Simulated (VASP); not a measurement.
Wanted: the native input for a VASP 6.6.1 run.

```yaml
Task: single point
Functional: PBE
Potentials_or_basis: VASP PAW PBE potentials, release 64 (P, In_d)
Cutoff: 520 eV
k_mesh: 8 × 8 × 1
Occupations: gaussian, width 0.05 eV
Spin: no spin polarisation
Dipole_correction: yes
Further_INCAR_settings: ALGO = Normal; EDIFF = 1e-06; NBANDS = 48
```

The structure of In4P5 lies in POSCAR:

```
In4P5
1.0
    4.1565024009      0.0000000000      0.0000000000
    0.0000000000      4.1565024009      0.0000000000
    0.0000000000      0.0000000000     26.7563641348
P In
5 4
Direct
    0.0000000000      0.5000000000      0.2803071435
    0.5000000000      0.0000000000      0.3901535717
    0.0000000000      0.5000000000      0.5000000000
    0.5000000000      0.0000000000      0.6098464283
    0.0000000000      0.5000000000      0.7196928565
    0.5000000000      0.5000000000      0.3352303576
    0.0000000000      0.0000000000      0.4450767859
    0.5000000000      0.5000000000      0.5549232141
    0.0000000000      0.0000000000      0.6647696424
```

The input as run:

INCAR

```
  PREC = Accurate
  ENCUT = 520
  EDIFF = 1E-6
  ISMEAR = 0
  SIGMA = 0.05
  LREAL = False
  LASPH = True
  NELM = 60
  ALGO = Normal
  ISIF = 2
  LWAVE = False
  LCHARG = False
  LDIPOL = True
  IDIPOL = 3
  DIPOL = 0.5 0.5 0.500
  GGA = PE
  NBANDS = 48
```

KPOINTS

```
regular mesh
0
Gamma
  8 8 1
```

Potentials or basis: VASP PAW PBE potentials, release 64 (P, In_d).

The run is started by

```bash
$ cat potpaw_PBE.64/P/POTCAR potpaw_PBE.64/In_d/POTCAR > POTCAR
$ mpirun -np 1 vasp_std > vasp.out
```

It gave:

| Property | Result |
| --- | --- |
| Largest force | 0.381 eV/Å |
| Band gap on the k mesh | zero (an odd number of electrons rules out a gap without spin polarisation) |

Caveat: spin-orbit coupling is left out, which moves the levels of the heavy elements; an odd number of electrons without spin polarisation forces a metal; a magnetic or distorted state may lie lower.

It took 15 min on 1 thread of Intel Xeon 8259CL (shared host), peak memory 0.59 GiB.
